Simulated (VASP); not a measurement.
# B5Ru3 (Pmmm) in VASP: single point with PBE

Aim: the single point of B5Ru3 with PBE.

All numbers are computed with VASP 6.6.1; they aren't measurements. Logs are shortened: lines on timing, memory, paths and dates and some standing lists are left out, and cuts for length are marked.

## 1. The cell of the first run

The structure is orthorhombic, space group Pmmm (No. 47). The conventional cell has a = 2.873 Å, b = 3.006 Å, c = 8.579 Å, α = 90.00°, β = 90.00°, γ = 90.00°. B (site symmetry mmm) has 8 Ru at 2.08 to 2.96 Å and 8 B at 2.23 to 3.01 Å within 3.1 Å. B (site symmetry mmm) has 12 B at 2.08 to 3.01 Å and 4 Ru at 2.29 Å within 3.1 Å. Within 3.1 Å of B (site symmetry mmm) lie 12 B at 2.08 to 3.01 Å and 4 Ru at 2.25 Å. Within 3.1 Å of B (site symmetry mm2) lie 10 B at 2.23 to 3.01 Å and 6 Ru at 2.24 to 2.28 Å. Ru (site symmetry mm2) has 10 B at 2.24 to 2.96 Å and 6 Ru at 2.87 to 3.01 Å within 3.1 Å. Ru (site symmetry mmm) has 8 B at 2.08 to 2.28 Å and 8 Ru at 2.87 to 3.01 Å within 3.1 Å.

The cell was generated, and may not be a known phase.

## 2. Single point, PBE

File INCAR:

```
SYSTEM = B5Ru3
PREC = Accurate
ENCUT = 500
EDIFF = 1E-6
ISMEAR = 0
SIGMA = 0.2
LREAL = .FALSE.
LASPH = .TRUE.
NELM = 120
ALGO = Normal
ISIF = 2
LWAVE = .FALSE.
LCHARG = .FALSE.
GGA = PE
NBANDS = 38
GGA_COMPAT = .FALSE.
```

File KPOINTS:

```
regular mesh
0
G
  5 5 3
  0 0 0
```

File POSCAR:

```
B5Ru3
1.0
    2.8728622662      0.0000000000      0.0000000000
    0.0000000000      3.0063533160      0.0000000000
    0.0000000000      0.0000000000      8.5787155337
B Ru
5 3
Direct
    0.0000000000      0.0000000000      0.5000000000
    0.0000000000      0.0000000000      0.0000000000
    0.5000000000      0.5000000000      0.0000000000
    0.5000000000      0.0000000000      0.6992873128
    0.5000000000      0.0000000000      0.3007126872
    0.0000000000      0.5000000000      0.7979086232
    0.0000000000      0.5000000000      0.2020913768
    0.5000000000      0.5000000000      0.5000000000
```

Potentials or basis: VASP PAW PBE potentials, release 64 (B, Ru_pv).

Started as:

```console
$ cat potpaw_PBE.64/B/POTCAR potpaw_PBE.64/Ru_pv/POTCAR > POTCAR
$ mpirun -np 1 vasp_std > vasp.out
```

OUTCAR:

```text
SYSTEM = B5Ru3
   PREC = Accurate
   ENCUT = 500
   EDIFF = 1E-6
   ISMEAR = 0
   LREAL = .FALSE.
   LASPH = .TRUE.
   NELM = 120
   ISIF = 2
   GGA = PE

 ion  position               nearest neighbor table
   1  0.000  0.000  0.500-   8 2.08   8 2.08   8 2.08   8 2.08
   2  0.000  0.000  0.000-   3 2.08   3 2.08   3 2.08   3 2.08   6 2.29   7 2.29   7 2.29   6 2.29

   3  0.500  0.500  0.000-   2 2.08   2 2.08   2 2.08   2 2.08   7 2.25   6 2.25   7 2.25   6 2.25

   4  0.500  0.000  0.699-   6 2.24   6 2.24   6 2.24   6 2.24   8 2.28   8 2.28
   5  0.500  0.000  0.301-   7 2.24   7 2.24   7 2.24   7 2.24   8 2.28   8 2.28
   6  0.000  0.500  0.798-   4 2.24   4 2.24   4 2.24   4 2.24   3 2.25   3 2.25   2 2.29   2 2.29
                             8 2.93   8 2.93
   7  0.000  0.500  0.202-   5 2.24   5 2.24   5 2.24   5 2.24   3 2.25   3 2.25   2 2.29   2 2.29
                             8 2.93   8 2.93
   8  0.500  0.500  0.500-   1 2.08   1 2.08   1 2.08   1 2.08   4 2.28   5 2.28   5 2.28   4 2.28
                             7 2.93   6 2.93   7 2.93   6 2.93

  LATTYP: Found a simple orthorhombic cell.
 ALAT       =     2.8728622662
 B/A-ratio  =     1.0464662199
 C/A-ratio  =     2.9861214144

  Lattice vectors:

 A1 = (   2.8728622662,   0.0000000000,   0.0000000000)
 A2 = (   0.0000000000,   3.0063533160,   0.0000000000)
 A3 = (   0.0000000000,   0.0000000000,   8.5787155337)

Analysis of symmetry for initial positions (statically):
=====================================================================
 Subroutine PRICEL returns:
 Original cell was already a primitive cell.

 Routine SETGRP: Setting up the symmetry group for a
 simple orthorhombic supercell.

 Subroutine GETGRP returns: Found  8 space group operations
 (whereof  8 operations were pure point group operations)
 out of a pool of  8 trial point group operations.

The static configuration has the point symmetry D_2h.

Analysis of symmetry for dynamics (positions and initial velocities):
=====================================================================
 Subroutine PRICEL returns:
 Original cell was already a primitive cell.

 Routine SETGRP: Setting up the symmetry group for a
 simple orthorhombic supercell.

 Subroutine GETGRP returns: Found  8 space group operations
 (whereof  8 operations were pure point group operations)
 out of a pool of  8 trial point group operations.

[... 109 lines left out ...]
   IBRION =     -1    ionic relax: 0-MD 1-quasi-New 2-CG
   NFREE  =      0    steps in history (QN), initial steepest desc. (CG)
   ISIF   =      2    stress and relaxation
   ISYM   =      2    0-nonsym 1-usesym 2-fastsym
   POTIM  = 0.5000    time-step for ionic-motion
   TEBEG  =    0.0;   TEEND  =   0.0 temperature during run
   PSTRESS=    0.0 pullay stress
   NELECT =      57.0000    total number of electrons
   NUPDOWN=      -1.0000    fix difference up-down
   EMIN   =  10.00;   EMAX   =-10.00  energy-range for DOS
   EFERMI =   0.00;   METHOD = LEGACY
   ISMEAR =     0;   SIGMA  =   0.20  broadening in eV -4-tet -1-fermi 0-gaus
   EFERMI_NEDOS =   21; number of points for ismear=-14 and -15
   IALGO  =     38    algorithm
   IMIX   =      4    mixing-type and parameters
     AMIX     =   0.40;   BMIX     =  1.00
     AMIX_MAG =   1.60;   BMIX_MAG =  1.00
  volume/ion in A,a.u.               =       9.26        62.50
  Fermi-wavevector in a.u.,A,eV,Ry     =   1.500056  2.834694 30.615387  2.250167
  Thomas-Fermi vector in A             =   2.611606
   LORBIT       =      0    0 simple, 1 ext, 2 COOP (PROOUT), +10 PAW based schemes
   GGA     = PE    functional components
   LHFCALC =     F    Hartree Fock is set to
   AEXX    =    0.0000 exact exchange contribution
   IVDW    =     0    specifies the selected vdW correction
   LEPSILON=     F    determine dielectric tensor
   LRPA    =     F    only Hartree local field effects (RPA)
 non-spin polarized calculation
 Gauss-broadening in eV      SIGMA  =   0.20
  energy-cutoff  :      500.00
  volume of cell :       74.09
 maximum number of plane-waves:      1903
 NGX is ok and might be reduce to    24

 number of electron      57.0000006 magnetization

 Free energy of the ion-electron system (eV)
  ---------------------------------------------------
  ext. energy  EPLUGINS =         0.00000000
  ---------------------------------------------------
  free energy    TOTEN  =       -59.93994710 eV

  energy without entropy =      -59.86524439  energy(sigma->0) =      -59.90259574

 E-fermi :  11.0102     XC(G=0): -13.3130

 val. band max:       10.9725151086   @ k =   0.2000   0.2000   0.0000
 cond. band min:      11.0299448430   @ k =   0.4000   0.4000   0.3333
 fundamental gap:      0.0574297344
 Fermi energy:        11.0101772600

 k-point     1 :       0.0000    0.0000    0.0000
  band No.  band energies     occupation
      1     -32.5717      2.00000
      2     -32.4494      2.00000
      3     -32.3951      2.00000
      4     -32.3717      2.00000
      5     -32.3709      2.00000
      6     -32.3548      2.00000
[... 727 lines left out ...]
     37      15.8424      0.00000
     38      16.8909      0.00000

------------------------ aborting loop because EDIFF is reached ----------------------------------------

  FORCE on cell =-STRESS in cart. coord.  units (eV):
  Direction    XX          YY          ZZ          XY          YZ          ZX
  --------------------------------------------------------------------------------------
  -------------------------------------------------------------------------------------
  Total       -0.0069764      0.1147538      0.0754270     -0.0000000      0.0000000      0.0000000
  in kB       -0.1508575      2.4814215      1.6310240     -0.0000000      0.0000000      0.0000000
  external PRESSURE =       1.3205293 kB  Pullay stress =       0.0000000 kB

 VOLUME and BASIS-vectors are now :
 -----------------------------------------------------------------------------
  energy-cutoff  :      500.00
  volume of cell :       74.09
      direct lattice vectors                 reciprocal lattice vectors
     2.872862266  0.000000000  0.000000000     0.348084909  0.000000000  0.000000000
     0.000000000  3.006353316  0.000000000     0.000000000  0.332628901  0.000000000
     0.000000000  0.000000000  8.578715534     0.000000000  0.000000000  0.116567567

 POSITION                                       TOTAL-FORCE (eV/Angst)
 -----------------------------------------------------------------------------------
      0.00000      0.00000      4.28936         0.000000      0.000000      0.000000
      0.00000      0.00000      0.00000         0.000000      0.000000      0.000000
      1.43643      1.50318      0.00000         0.000000      0.000000      0.000000
      1.43643      0.00000      5.99899         0.000000      0.000000      0.003133
      1.43643      0.00000      2.57973         0.000000      0.000000     -0.003133
      0.00000      1.50318      6.84503         0.000000      0.000000     -0.006066
      0.00000      1.50318      1.73368         0.000000      0.000000      0.006066
      1.43643      1.50318      4.28936         0.000000      0.000000      0.000000
 -----------------------------------------------------------------------------------
    total drift:                                0.000000      0.000000     -0.000000

  FREE ENERGIE OF THE ION-ELECTRON SYSTEM (eV)
  ---------------------------------------------------
  free  energy   TOTEN  =       -59.9399470954 eV

  energy  without entropy=      -59.8652443862  energy(sigma->0) =      -59.90259574
```

stdout:

```text
POSCAR found type information on POSCAR B Ru
 POSCAR found :  2 types and       8 ions
 scaLAPACK will be used
 LDA part: xc-table for (Slater+PW92), standard interpolation
 POSCAR, INCAR and KPOINTS ok, starting setup
 FFT: planning ... GRIDC
 FFT: planning ... GRID_SOFT
 FFT: planning ... GRID
 WAVECAR not read
 entering main loop
```

Wall time 50 s (1 thread of Intel Xeon 8481C, shared host); peak memory 0.2 GiB.

Results:

```yaml
Free_energy: -59.9399 eV
Pressure: 0.1 GPa
Largest_force: 0.006 eV/Å
Band_gap_on_the_k_mesh: zero (an odd number of electrons rules out a gap without spin polarisation)
```

Forces on the atoms (eV/Å):
```
B    0.000  0.000  0.000
B    0.000  0.000  0.000
B    0.000  0.000  0.000
B    0.000  0.000  0.003
B    0.000  0.000 -0.003
Ru   0.000  0.000 -0.006
Ru   0.000  0.000  0.006
Ru   0.000  0.000  0.000
```

Levels at points of the mesh, in eV from the Fermi level:
```csv
k point,band 26,band 27,band 28,band 29,band 30,band 31
"(0.00, 0.00, 0.00)",-1.07,-1.01,-1.01,-0.58,-0.57,1.82
```

Caveat: the k points lie up to 0.44 Å⁻¹ apart, too coarse for converged energies and pressures of a metal; an odd number of electrons without spin polarisation forces a metal; a magnetic or distorted state may lie lower.

The gap in the log of VASP goes by the Fermi energy; the results here count the filled bands.